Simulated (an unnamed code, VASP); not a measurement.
B in VASP and in the unnamed code

Contents of INCAR:

```
ALGO = Normal ; EDIFF = 1E-7
EDIFFG = -0.04 ; ENCUT = 1230
GGA = PS ; GGA_COMPAT = False
IBRION = 2 ; ISIF = 3
ISMEAR = 0 ; LASPH = True
LCHARG = False ; LREAL = False
LWAVE = False ; NELM = 120
NELMIN = 4 ; NSW = 90
PREC = Accurate ; SIGMA = 0.1
```

File KPOINTS:

```
k-points
0
Gamma
  6 6 8
```

Contents of POSCAR:

```
B
1.0
    3.5789488132      0.0000000000      0.0000000000
   -1.7894744066      3.0994605911      0.0000000000
    0.0000000000      0.0000000000      2.1940512290
B
3
Direct
    0.0000000000      0.0000000000      0.0000000000
    0.3333333333      0.6666666667      0.5000000000
    0.6666666667      0.3333333333      0.5000000000
```

Input for the unnamed code:

```yaml
crystal:
  lattice:
    - [3.5789488132, 0.0, 0.0]
    - [-1.7894744066, 3.0994605911, 0.0]
    - [0.0, 0.0, 2.194051229]
  atoms:
    - { symbol: B, position: [0.0, 0.0, 0.0] }
    - { symbol: B, position: [0.3333333333, 0.6666666667, 0.5] }
    - { symbol: B, position: [0.6666666667, 0.3333333333, 0.5] }
basis:
  ecutwfc: 420
kpoints:
  mp_grid: { grid: [6, 6, 8] }
hamiltonian:
  xc: pbesol
scf:
  occupations: { method: gaussian, width: 0.1 }
  lower_state_search: "off"
output:
  forces: true
  stress: true
  eigenvalues: true
relax:
  adjacent_minimum: "off"
  f_tol: 0.04
  max_steps: 70
  cell: { stress_tol: 0.4 }
```

Alike in both runs: task relaxation of cell and atoms; functional PBEsol; k mesh 6 × 6 × 8; occupations gaussian, width 0.1 eV; no spin polarisation.

|  | VASP | unnamed code |
| --- | --- | --- |
| version | VASP 6.6.1 | unnamed code |
| potentials or method | VASP PAW PBE potentials, release 64 (B_h), cutoff 1230 eV | scalar-relativistic, plane waves, PAW |
| valence electrons in the cell | 9 | 9 |

```csv
,VASP,unnamed code,unnamed code less VASP
"gap on the k mesh at the Fermi level, each at its own relaxed structure (eV)",none,none,-
relaxed volume (Å³/atom),6.05,6.13,+0.083
relaxed length of the cell vector where the two differ most in proportion (Å),1.982,1.909,-0.0736
```

VASP's potentials were made for PBE, not for PBEsol. A gap of «none» marks a metal or a gap that the smearing closes.

Noted on VASP's run: the volume moved by over 15 %.
